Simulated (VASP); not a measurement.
# FePb3O (Pm-3m) in VASP: single point with PBE

Aim: the single point of FePb3O with PBE.

Everything below comes from runs of VASP 6.6.1. Logs are shortened: lines on timing, memory, paths and dates and some standing lists are left out, and cuts for length are marked.

**1. The cell of the first run**

Symmetry: Pm-3m, No. 221, cubic system. Conventional cell: a = 4.871 Å, b = 4.871 Å, c = 4.871 Å, α = 90.00°, β = 90.00°, γ = 90.00°. Fe (site symmetry m-3m) has 12 Pb at 3.44 Å and 8 O at 4.22 Å within 4.5 Å. Pb (site symmetry 4/mmm) has 2 O at 2.44 Å within 3.2 Å. Within 3.2 Å of O (site symmetry m-3m) lie 6 Pb at 2.44 Å.

The cell was generated, and may not be a known phase.

**2. Single point, PBE, collinear spin, ferromagnetic start**

INCAR

```
SYSTEM = FePb3O
ALGO     = Normal         ! electronic algorithm
EDIFF    = 1E-6           ! SCF threshold, eV
ENCUT    = 600            ! plane-wave cutoff, eV
GGA      = PE             ! functional
GGA_COMPAT= .FALSE.      
ISIF     = 2              ! what is computed and relaxed
ISMEAR   = 0              ! smearing method
ISPIN    = 2              ! spin polarisation
LASPH    = .TRUE.         ! aspherical terms in the spheres
LCHARG   = .TRUE.         ! write CHGCAR
LELF     = .TRUE.         ! ELF
LMAXMIX  = 4              ! l up to which the mixer works
LORBIT   = 11             ! projections on sites
LREAL    = .FALSE.        ! projectors in reciprocal space
LVHAR    = .TRUE.       
LWAVE    = .FALSE.        ! write WAVECAR
MAGMOM   = 4 0 0 0 0      ! initial moments
NBANDS   = 40             ! bands
NELM     = 200            ! most SCF steps
PREC     = Accurate       ! precision mode
SIGMA    = 0.1            ! smearing width, eV
```

KPOINTS

```
k-points
0
G
  4 4 4
  0 0 0
```

POSCAR

```
FePb3O
1.0
    4.8711946100      0.0000000000      0.0000000000
    0.0000000000      4.8711946100      0.0000000000
    0.0000000000      0.0000000000      4.8711946100
Fe Pb O
1 3 1
Direct
    0.0000000000      0.0000000000      0.0000000000
    0.5000000000      0.5000000000      0.0000000000
    0.0000000000      0.5000000000      0.5000000000
    0.5000000000      0.0000000000      0.5000000000
    0.5000000000      0.5000000000      0.5000000000
```

Potentials or basis: VASP PAW PBE potentials, release 64 (Fe, Pb_d, O).

On the command line:

```console
cat potpaw_PBE.64/Fe/POTCAR potpaw_PBE.64/Pb_d/POTCAR potpaw_PBE.64/O/POTCAR > POTCAR
mpirun -np 1 vasp_std > vasp.out
```

OUTCAR:

```text
SYSTEM = FePb3O
   EDIFF = 1E-6
   ENCUT = 600
   GGA = PE
   ISIF = 2
   ISMEAR = 0
   ISPIN = 2
   LASPH = .TRUE.
   LORBIT = 11
   LREAL = .FALSE.
   NELM = 200
   PREC = Accurate

 ion  position               nearest neighbor table
   1  0.000  0.000  0.000-   2 3.44   3 3.44   4 3.44   3 3.44   4 3.44   2 3.44   3 3.44   3 3.44
                             2 3.44   4 3.44   4 3.44   2 3.44
   2  0.500  0.500  0.000-   5 2.44   5 2.44   4 3.44   1 3.44   3 3.44   4 3.44   3 3.44   1 3.44
                             4 3.44   4 3.44   1 3.44   3 3.44   3 3.44   1 3.44
   3  0.000  0.500  0.500-   5 2.44   5 2.44   4 3.44   1 3.44   1 3.44   2 3.44   1 3.44   4 3.44
                             1 3.44   2 3.44   4 3.44   2 3.44   2 3.44   4 3.44
   4  0.500  0.000  0.500-   5 2.44   5 2.44   3 3.44   1 3.44   1 3.44   2 3.44   2 3.44   3 3.44
                             2 3.44   2 3.44   1 3.44   3 3.44   1 3.44   3 3.44
   5  0.500  0.500  0.500-   2 2.44   3 2.44   4 2.44   2 2.44   4 2.44   3 2.44

  LATTYP: Found a simple cubic cell.
 ALAT       =     4.8711946100

  Lattice vectors:

 A1 = (   4.8711946100,   0.0000000000,   0.0000000000)
 A2 = (   0.0000000000,   4.8711946100,   0.0000000000)
 A3 = (   0.0000000000,   0.0000000000,   4.8711946100)

Analysis of symmetry for initial positions (statically):
=====================================================================
 Subroutine PRICEL returns:
 Original cell was already a primitive cell.

 Routine SETGRP: Setting up the symmetry group for a
 simple cubic supercell.

 Subroutine GETGRP returns: Found 48 space group operations
 (whereof 48 operations were pure point group operations)
 out of a pool of 48 trial point group operations.

The static configuration has the point symmetry O_h .

Analysis of symmetry for dynamics (positions and initial velocities):
=====================================================================
 Subroutine PRICEL returns:
 Original cell was already a primitive cell.

 Routine SETGRP: Setting up the symmetry group for a
 simple cubic supercell.

 Subroutine GETGRP returns: Found 48 space group operations
 (whereof 48 operations were pure point group operations)
 out of a pool of 48 trial point group operations.

The dynamic configuration has the point symmetry O_h .

Analysis of structural, dynamic, and magnetic symmetry:
=====================================================================
 Subroutine PRICEL returns:
 Original cell was already a primitive cell.

 Routine SETGRP: Setting up the symmetry group for a
 simple cubic supercell.

 Subroutine GETGRP returns: Found 48 space group operations
 (whereof 48 operations were pure point group operations)
 out of a pool of 48 trial point group operations.

[... 127 lines left out ...]
 NGX is ok and might be reduce to    40
   NGX = 19   NGY = 19   NGZ = 19

 number of electron      55.9999979 magnetization       2.2644609

 Free energy of the ion-electron system (eV)
  ---------------------------------------------------
  ext. energy  EPLUGINS =         0.00000000
  ---------------------------------------------------
  free energy    TOTEN  =       -22.69362958 eV

  energy without entropy =      -22.66684759  energy(sigma->0) =      -22.68023858

 E-fermi :   6.5072     XC(G=0): -10.3454

 val. band max:        6.4790771974   @ k =   0.2500   0.2500   0.0000
 cond. band min:       6.5331595831   @ k =   0.5000   0.0000   0.0000
 fundamental gap:      0.0540823857
 Fermi energy:         6.5072112553

 spin component 1

 k-point     1 :       0.0000    0.0000    0.0000
  band No.  band energies     occupation
      1     -12.9694      1.00000
      2     -10.6257      1.00000
      3     -10.6257      1.00000
      4     -10.6257      1.00000
      5     -10.4757      1.00000
      6     -10.4757      1.00000
[... 419 lines left out ...]
     39      14.9810      0.00000
     40      14.9810      0.00000
 Fermi energy:         6.5072112553

 spin component 2

 k-point     1 :       0.0000    0.0000    0.0000
  band No.  band energies     occupation
      1     -13.0041      1.00000
      2     -10.6504      1.00000
      3     -10.6504      1.00000
      4     -10.6504      1.00000
      5     -10.5156      1.00000
      6     -10.5156      1.00000
[... 419 lines left out ...]
     39      15.3293      0.00000
     40      15.3294      0.00000

------------------------ aborting loop because EDIFF is reached ----------------------------------------

  FORCE on cell =-STRESS in cart. coord.  units (eV):
  Direction    XX          YY          ZZ          XY          YZ          ZX
  --------------------------------------------------------------------------------------
  -------------------------------------------------------------------------------------
  Total        1.8392345      1.8392345      1.8392345      0.0000000      0.0000000      0.0000000
  in kB       25.4941916     25.4941916     25.4941916      0.0000000      0.0000000      0.0000000
  external PRESSURE =      25.4941916 kB  Pullay stress =       0.0000000 kB

 VOLUME and BASIS-vectors are now :
 -----------------------------------------------------------------------------
  energy-cutoff  :      600.00
  volume of cell :      115.59
      direct lattice vectors                 reciprocal lattice vectors
     4.871194610  0.000000000  0.000000000     0.205288452  0.000000000  0.000000000
     0.000000000  4.871194610  0.000000000     0.000000000  0.205288452  0.000000000
     0.000000000  0.000000000  4.871194610     0.000000000  0.000000000  0.205288452

 POSITION                                       TOTAL-FORCE (eV/Angst)
 -----------------------------------------------------------------------------------
      0.00000      0.00000      0.00000         0.000000      0.000000      0.000000
      2.43560      2.43560      0.00000         0.000000      0.000000      0.000000
      0.00000      2.43560      2.43560         0.000000      0.000000      0.000000
      2.43560      0.00000      2.43560         0.000000      0.000000      0.000000
      2.43560      2.43560      2.43560         0.000000      0.000000      0.000000
 -----------------------------------------------------------------------------------
    total drift:                               -0.000000     -0.000000     -0.000000

  FREE ENERGIE OF THE ION-ELECTRON SYSTEM (eV)
  ---------------------------------------------------
  free  energy   TOTEN  =       -22.6936295784 eV

  energy  without entropy=      -22.6668475866  energy(sigma->0) =      -22.68023858

 total charge

# of ion       s       p       d       tot
------------------------------------------
    1        0.314   0.145   6.140   6.599
    2        1.409   0.666   9.846  11.920
    3        1.409   0.666   9.846  11.920
    4        1.409   0.666   9.846  11.920
    5        1.589   3.387   0.000   4.977
--------------------------------------------------
tot          6.130   5.529  35.677  47.336

 magnetization (x)

# of ion       s       p       d       tot
------------------------------------------
    1        0.034  -0.001   2.880   2.913
    2        0.001  -0.086  -0.003  -0.089
    3        0.001  -0.086  -0.003  -0.089
    4        0.001  -0.086  -0.003  -0.089
    5       -0.000  -0.027   0.000  -0.027
--------------------------------------------------
tot          0.035  -0.286   2.871   2.620
```

OSZICAR:

```text
N       E                     dE             d eps       ncg     rms          rms(c)
DAV:   1     0.718103089584E+03    0.71810E+03   -0.28738E+04  1600   0.187E+03
DAV:   2     0.694997190871E+02   -0.64860E+03   -0.62398E+03  1600   0.492E+02
DAV:   3    -0.225461122420E+02   -0.92046E+02   -0.87806E+02  2128   0.207E+02
DAV:   4    -0.278766009158E+02   -0.53305E+01   -0.52998E+01  1920   0.518E+01
DAV:   5    -0.280409063633E+02   -0.16431E+00   -0.16429E+00  1952   0.903E+00    0.182E+01
DAV:   6    -0.493467973540E+02   -0.21306E+02   -0.16534E+02  2272   0.614E+01    0.626E+01
DAV:   7    -0.232887099512E+02    0.26058E+02   -0.33949E+01  2040   0.452E+01    0.124E+01
DAV:   8    -0.229193811032E+02    0.36933E+00   -0.11034E+01  2232   0.148E+01    0.112E+01
DAV:   9    -0.226322488127E+02    0.28713E+00   -0.14471E+00  2176   0.668E+00    0.224E+00
DAV:  10    -0.227096504494E+02   -0.77402E-01   -0.26027E-01  2224   0.235E+00    0.283E+00
DAV:  11    -0.227006865736E+02    0.89639E-02   -0.41304E-02  2168   0.117E+00    0.195E+00
DAV:  12    -0.226955732231E+02    0.51134E-02   -0.10508E-01  2232   0.146E+00    0.124E+00
DAV:  13    -0.226931274663E+02    0.24458E-02   -0.21629E-02  1936   0.966E-01    0.187E-01
DAV:  14    -0.226935386286E+02   -0.41116E-03   -0.10716E-03  1936   0.192E-01    0.844E-02
DAV:  15    -0.226936461176E+02   -0.10749E-03   -0.23144E-04  2392   0.979E-02    0.859E-02
DAV:  16    -0.226936304899E+02    0.15628E-04   -0.42812E-05  2136   0.442E-02    0.294E-02
DAV:  17    -0.226936295784E+02    0.91150E-06   -0.56248E-06  1712   0.164E-02
   1 F= -.22693630E+02 E0= -.22680239E+02  d E =-.267820E-01  mag=     2.2634
```

stdout:

```text
POSCAR found type information on POSCAR FePbO
 POSCAR found :  3 types and       5 ions
 scaLAPACK will be used
 LDA part: xc-table for (Slater+PW92), standard interpolation
 POSCAR, INCAR and KPOINTS ok, starting setup
 FFT: planning ... GRIDC
 FFT: planning ... GRID_SOFT
 FFT: planning ... GRID
 WAVECAR not read
 entering main loop
```

It took 2.5 min on 1 thread of Intel Xeon 8259CL, shared host; peak memory 0.33 GiB.

Results:

```
Free energy                                           : -22.6936 eV
Pressure                                              : 2.5 GPa
Net moment                                            : 2.26 μB per cell
Site moments                                          : Fe +2.91; Pb -0.09; O -0.03 μB
Valence electrons inside the program's atomic spheres : Fe 6.60; Pb 11.92; O 4.98
```

Levels at points of the mesh, in eV from the Fermi level:
Spin up:
| k point | band 27 | band 28 | band 29 | band 30 | band 31 | band 32 | band 33 | band 34 |
| --- | --- | --- | --- | --- | --- | --- | --- | --- |
| (0.00, 0.00, 0.00) | -2.33 | -0.30 | -0.30 | -0.30 | 0.46 | 2.64 | 2.64 | 2.64 |
| (0.50, 0.00, 0.00) | -2.33 | -0.75 | 0.03 | 0.03 | 1.24 | 1.61 | 1.61 | 3.36 |
| (0.50, 0.50, 0.00) | -1.77 | -1.77 | 0.41 | 0.41 | 1.30 | 1.30 | 1.83 | 2.64 |
| (0.50, 0.50, 0.50) | -2.36 | -1.29 | -1.29 | -1.29 | -1.18 | -0.23 | 5.68 | 5.68 |
Spin down:
```tsv
k point	band 24	band 25	band 26	band 27	band 28	band 29	band 30	band 31
(0.00, 0.00, 0.00)	-0.45	-0.45	-0.10	-0.10	-0.10	0.54	0.54	1.05
(0.50, 0.00, 0.00)	-0.77	-0.69	-0.69	-0.14	-0.14	-0.10	0.74	1.97
(0.50, 0.50, 0.00)	-0.92	-0.92	0.10	0.27	0.27	0.46	0.56	1.76
(0.50, 0.50, 0.50)	-1.66	-1.66	-0.70	-0.39	0.23	0.23	0.23	0.64
```

Caveat: spin-orbit coupling is left out, which moves the levels of the heavy elements; a cell with one magnetic atom can't hold antiferromagnetic order, which such compounds often take.
